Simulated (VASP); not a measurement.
# MoS2 in VASP: single point with PBEsol+D4

Aim: the single point of MoS2 with PBEsol+D4.

Everything below comes from runs of VASP 6.6.1. Logs are shortened: lines on timing, memory, paths and dates and some standing lists are left out, and cuts for length are marked.

## Step 1: The cell of the first run

The cell holds a sheet with vacuum, 3 atoms: a = 3.125 Å, b = 3.125 Å, c = 30.040 Å, α = 90.00°, β = 90.00°, γ = 120.00°.

## Step 2: Single point, PBEsol+D4

INCAR

```
SYSTEM = MoS2
ALGO = Normal
DIPOL = 0.5 0.5 0.285
EDIFF = 1E-6
ENCUT = 400
GGA = PS
GGA_COMPAT = .False.
IDIPOL = 3
ISIF = 2
ISMEAR = 0
IVDW = 13
LASPH = .True.
LCHARG = .False.
LDIPOL = .True.
LREAL = .False.
LWAVE = .False.
NBANDS = 20
NELM = 120
NELMDL = -8
PREC = Accurate
SIGMA = 0.03
```

KPOINTS

```
k-points
0
Gamma
  12 12 1
  0 0 0
```

POSCAR

```
MoS2
1.0
    3.1251711170      0.0000000000      0.0000000000
   -1.5625855585      2.7064775785      0.0000000000
    0.0000000000      0.0000000000     30.0399999981
S Mo
2 1
Direct
    0.6666666667      0.3333333333      0.2329752556
    0.6666666667      0.3333333333      0.3369315354
    0.3333333333      0.6666666667      0.2849533955
```

Potentials or basis: VASP PAW PBE potentials, release 64 (S, Mo_sv).

Command:

```console
$ cat potpaw_PBE.64/S/POTCAR potpaw_PBE.64/Mo_sv/POTCAR > POTCAR
$ mpirun -np 1 vasp_std > vasp.out
```

OUTCAR:

```text
SYSTEM = MoS2
   EDIFF = 1E-6
   ENCUT = 400
   GGA = PS
   ISIF = 2
   ISMEAR = 0
   IVDW = 13
   LASPH = .True.
   LREAL = .False.
   NELM = 120
   NELMDL = -8
   PREC = Accurate

 ion  position               nearest neighbor table
   1  0.667  0.333  0.233-   3 2.39   3 2.39   3 2.39
   2  0.667  0.333  0.337-   3 2.39   3 2.39   3 2.39
   3  0.333  0.667  0.285-   1 2.39   2 2.39   1 2.39   2 2.39   1 2.39   2 2.39

  LATTYP: Found a hexagonal cell.
 ALAT       =     3.1251711170
 C/A-ratio  =     9.6122736559

  Lattice vectors:

 A1 = (   3.1251711170,   0.0000000000,   0.0000000000)
 A2 = (  -1.5625855585,   2.7064775785,   0.0000000000)
 A3 = (   0.0000000000,   0.0000000000,  30.0399999981)

Analysis of symmetry for initial positions (statically):
=====================================================================
 Subroutine PRICEL returns:
 Original cell was already a primitive cell.

 Routine SETGRP: Setting up the symmetry group for a
 hexagonal supercell.

 Subroutine GETGRP returns: Found 12 space group operations
 (whereof  6 operations were pure point group operations)
 out of a pool of 24 trial point group operations.

The static configuration has the point symmetry C_3v.
 The point group associated with its full space group is D_3h.

Analysis of symmetry for dynamics (positions and initial velocities):
=====================================================================
 Subroutine PRICEL returns:
 Original cell was already a primitive cell.

 Routine SETGRP: Setting up the symmetry group for a
 hexagonal supercell.

 Subroutine GETGRP returns: Found 12 space group operations
 (whereof  6 operations were pure point group operations)
 out of a pool of 24 trial point group operations.

The dynamic configuration has the point symmetry C_3v.
 The point group associated with its full space group is D_3h.

 Subroutine INISYM returns: Found 12 space group operations
 (whereof  6 operations are pure point group operations),
 and found     1 'primitive' translations

----------------------------------------------------------------------------------------

                                     Primitive cell

  volume of cell :     254.0845

  direct lattice vectors                    reciprocal lattice vectors
     3.125171117  0.000000000  0.000000000     0.319982479  0.184741970  0.000000000
    -1.562585558  2.706477578  0.000000000     0.000000000  0.369483940  0.000000000
     0.000000000  0.000000000 30.039999998     0.000000000  0.000000000  0.033288948

  length of vectors
     3.125171117  3.125171117 30.039999998     0.369483940  0.369483940  0.033288948

  position of ions in fractional coordinates (direct lattice)
     0.666666667  0.333333333  0.232975256
     0.666666667  0.333333333  0.336931535
     0.333333333  0.666666667  0.284953395

  ion indices of the primitive-cell ions
   primitive index   ion index
                 1           1
                 2           2
                 3           3

----------------------------------------------------------------------------------------

 KPOINTS: k-points

Automatic generation of k-mesh.
 Grid dimensions read from file:
 generate k-points for:   12   12    1

 Generating k-lattice:

  Cartesian coordinates                     Fractional coordinates (reciprocal lattice)
     0.026665207  0.015395164  0.000000000     0.083333333  0.000000000  0.000000000
     0.000000000  0.030790328  0.000000000     0.000000000  0.083333333  0.000000000
     0.000000000  0.000000000  0.033288948     0.000000000  0.000000000  1.000000000

  Length of vectors
     0.030790328  0.030790328  0.033288948

  Shift w.r.t. Gamma in fractional coordinates (k-lattice)
     0.000000000  0.000000000  0.000000000

 Subroutine IBZKPT returns following result:
 ===========================================

 Found     19 irreducible k-points:

 Following reciprocal coordinates:
            Coordinates               Weight
  0.000000  0.000000  0.000000      1.000000
  0.083333 -0.000000  0.000000      6.000000
  0.166667  0.000000  0.000000      6.000000
  0.250000 -0.000000  0.000000      6.000000
  0.333333 -0.000000  0.000000      6.000000
  0.416667 -0.000000  0.000000      6.000000
[... 11 lines left out ...]
  0.333333  0.250000  0.000000     12.000000
  0.333333  0.333333  0.000000      2.000000
   k-points           NKPTS =     19   k-points in BZ     NKDIM =     19   number of bands    NBANDS=     20
   number of dos      NEDOS =    301   number of ions     NIONS =      3
   total plane-waves  NPLWV =  78400
   dimension x,y,z NGX =    20 NGY =   20 NGZ =  196
   dimension x,y,z NGXF=    40 NGYF=   40 NGZF=  392
   ions per type =               2   1
   NGX,Y,Z   is equivalent  to a cutoff of  10.64, 10.64, 10.85 a.u.
   NGXF,Y,Z  is equivalent  to a cutoff of  21.28, 21.28, 21.69 a.u.
 SYSTEM =  MoS2
   PREC   = accura    normal or accurate (medium, high low for compatibility)
   ISTART =      0    job   : 0-new  1-cont  2-samecut
   ICHARG =      2    charge: 1-file 2-atom 10-const
   ISPIN  =      1    spin polarized calculation?
   LNONCOLLINEAR =      F non collinear calculations
   LSORBIT =      F    spin-orbit coupling
   LASPH  =      T    aspherical Exc in radial PAW
   ENCUT  =  400.0 eV  29.40 Ry    5.42 a.u.   5.10  5.10 48.99*2*pi/ulx,y,z
   NELM   =    120;   NELMIN=  2; NELMDL= -8     # of ELM steps
   EDIFF  = 0.1E-05   stopping-criterion for ELM
   LREAL  =      F    real-space projection
   EDIFFG = 0.1E-04   stopping-criterion for IOM
   NSW    =      0    number of steps for IOM
   IBRION =     -1    ionic relax: 0-MD 1-quasi-New 2-CG
   NFREE  =      0    steps in history (QN), initial steepest desc. (CG)
   ISIF   =      2    stress and relaxation
   ISYM   =      2    0-nonsym 1-usesym 2-fastsym
   POTIM  = 0.5000    time-step for ionic-motion
   TEBEG  =    0.0;   TEEND  =   0.0 temperature during run
   PSTRESS=    0.0 pullay stress
   NELECT =      26.0000    total number of electrons
   NUPDOWN=      -1.0000    fix difference up-down
   EMIN   =  10.00;   EMAX   =-10.00  energy-range for DOS
   EFERMI =   0.00;   METHOD = LEGACY
   ISMEAR =     0;   SIGMA  =   0.03  broadening in eV -4-tet -1-fermi 0-gaus
   EFERMI_NEDOS =   21; number of points for ismear=-14 and -15
   IALGO  =     38    algorithm
   IMIX   =      4    mixing-type and parameters
     AMIX     =   0.40;   BMIX     =  1.00
     AMIX_MAG =   1.60;   BMIX_MAG =  1.00
  volume/ion in A,a.u.               =      84.69       571.55
  Fermi-wavevector in a.u.,A,eV,Ry     =   0.765726  1.447012  7.977584  0.586336
  Thomas-Fermi vector in A             =   1.865909
   LORBIT       =      0    0 simple, 1 ext, 2 COOP (PROOUT), +10 PAW based schemes
   GGA     = PS    functional components
   LHFCALC =     F    Hartree Fock is set to
   AEXX    =    0.0000 exact exchange contribution
   IVDW    =    13    specifies the selected vdW correction
   LEPSILON=     F    determine dielectric tensor
   LRPA    =     F    only Hartree local field effects (RPA)
 non-spin polarized calculation
 Gauss-broadening in eV      SIGMA  =   0.03
  energy-cutoff  :      400.00
  volume of cell :      254.08
 maximum number of plane-waves:      4651
   NGX = 11   NGY = 11   NGZ = 97

 dipolmoment           0.000000      0.000000     -0.000006 electrons x Angstroem

 number of electron      26.0000004 magnetization

 dipolmoment           0.000000      0.000000      0.000004 electrons x Angstroem

 Free energy of the ion-electron system (eV)
  ---------------------------------------------------
  ext. energy  EPLUGINS =         0.00000000
  ---------------------------------------------------
  free energy    TOTEN  =       -23.42034849 eV

  energy without entropy =      -23.42034849  energy(sigma->0) =      -23.42034849

 E-fermi :  -2.9198     XC(G=0):  -2.6143

 val. band max:       -3.2513911997   @ k =   0.3333   0.3333   0.0000
 cond. band min:      -1.3835516650   @ k =   0.3333   0.3333   0.0000
 fundamental gap:      1.8678395347
 Fermi energy:        -2.9198086076

 k-point     1 :       0.0000    0.0000    0.0000
  band No.  band energies     occupation
      1     -63.9343      2.00000
      2     -38.1618      2.00000
      3     -37.8768      2.00000
      4     -37.8768      2.00000
      5     -17.5289      2.00000
      6     -16.1675      2.00000
[... 12 lines left out ...]
     19       2.3675      0.00000
     20       2.7301      0.00000

 k-point     2 :       0.0833   -0.0000    0.0000
  band No.  band energies     occupation
      1     -63.9311      2.00000
      2     -38.1555      2.00000
      3     -37.9081      2.00000
      4     -37.8838      2.00000
      5     -17.4167      2.00000
      6     -16.1213      2.00000
[... 12 lines left out ...]
     19       2.5089      0.00000
     20       2.8807      0.00000

 k-point     3 :       0.1667    0.0000    0.0000
  band No.  band energies     occupation
      1     -63.9222      2.00000
      2     -38.1385      2.00000
      3     -37.9933      2.00000
      4     -37.9031      2.00000
      5     -17.0973      2.00000
      6     -15.9898      2.00000
[... 12 lines left out ...]
     19       2.9227      0.00000
     20       3.3085      0.00000

 k-point     4 :       0.2500   -0.0000    0.0000
  band No.  band energies     occupation
      1     -63.9101      2.00000
      2     -38.1151      2.00000
      3     -38.1081      2.00000
      4     -37.9294      2.00000
      5     -16.6223      2.00000
      6     -15.7957      2.00000
[... 314 lines left out ...]
 k-point    18 :       0.3333    0.2500    0.0000
  band No.  band energies     occupation
      1     -63.8813      2.00000
      2     -38.2536      2.00000
      3     -38.1143      2.00000
      4     -38.0597      2.00000
      5     -15.2291      2.00000
      6     -15.2001      2.00000
[... 12 lines left out ...]
     19       5.0638      0.00000
     20       6.1381      0.00000

 k-point    19 :       0.3333    0.3333    0.0000
  band No.  band energies     occupation
      1     -63.8797      2.00000
      2     -38.2193      2.00000
      3     -38.1677      2.00000
      4     -38.0566      2.00000
      5     -15.1526      2.00000
      6     -15.1391      2.00000
[... 12 lines left out ...]
     19       4.3748      0.00000
     20       6.4298      0.00000

------------------------ aborting loop because EDIFF is reached ----------------------------------------

 vacuum level on the upper side and lower side of the slab       (xc-potential included)        -0.007        -0.008

  DFT-D4 for vdW energy calculation

  Edisp (eV):   -0.51427

  FORCE on cell =-STRESS in cart. coord.  units (eV):
  Direction    XX          YY          ZZ          XY          YZ          ZX
  --------------------------------------------------------------------------------------
  -------------------------------------------------------------------------------------
  Total      -0.09174    -0.09174    -0.11124     0.00000    -0.00000     0.00000
  in kB      -0.57846    -0.57846    -0.70147     0.00000    -0.00000     0.00000
  external pressure =       -0.62 kB  Pullay stress =        0.00 kB

 VOLUME and BASIS-vectors are now :
 -----------------------------------------------------------------------------
  energy-cutoff  :      400.00
  volume of cell :      254.08
      direct lattice vectors                 reciprocal lattice vectors
     3.125171117  0.000000000  0.000000000     0.319982479  0.184741970  0.000000000
    -1.562585558  2.706477578  0.000000000     0.000000000  0.369483940  0.000000000
     0.000000000  0.000000000 30.039999998     0.000000000  0.000000000  0.033288948

 POSITION                                       TOTAL-FORCE (eV/Angst)
 -----------------------------------------------------------------------------------
      1.56259      0.90216      6.99858        -0.000000      0.000000      0.002071
      1.56259      0.90216     10.12142         0.000000     -0.000000     -0.002071
     -0.00000      1.80432      8.56000         0.000000      0.000000      0.000000
 -----------------------------------------------------------------------------------
    total drift:                                0.000001     -0.000000      0.000059

  FREE ENERGIE OF THE ION-ELECTRON SYSTEM (eV)
  ---------------------------------------------------
  free  energy   TOTEN  =       -23.9346205833 eV

  energy  without entropy=      -23.9346205833  energy(sigma->0) =      -23.93462058

 vacuum level on the upper side and lower side of the slab         2.661         2.661
```

Wall time 2.2 min (1 thread of Intel Xeon 8481C, shared host); peak memory 0.29 GiB.

What came out:

```yaml
Free_energy: -23.9346 eV
Band_gap_on_the_k_mesh: 1.87 eV
Dispersion_energy_per_atom: -0.171 eV
```

Forces in eV/Å, atoms in the order of the input:
```
S    0.000  0.000  0.002
S    0.000  0.000 -0.002
Mo   0.000  0.000  0.000
```

Caveat: the PAW data sets were made with another functional, which shifts forces and pressure a little.
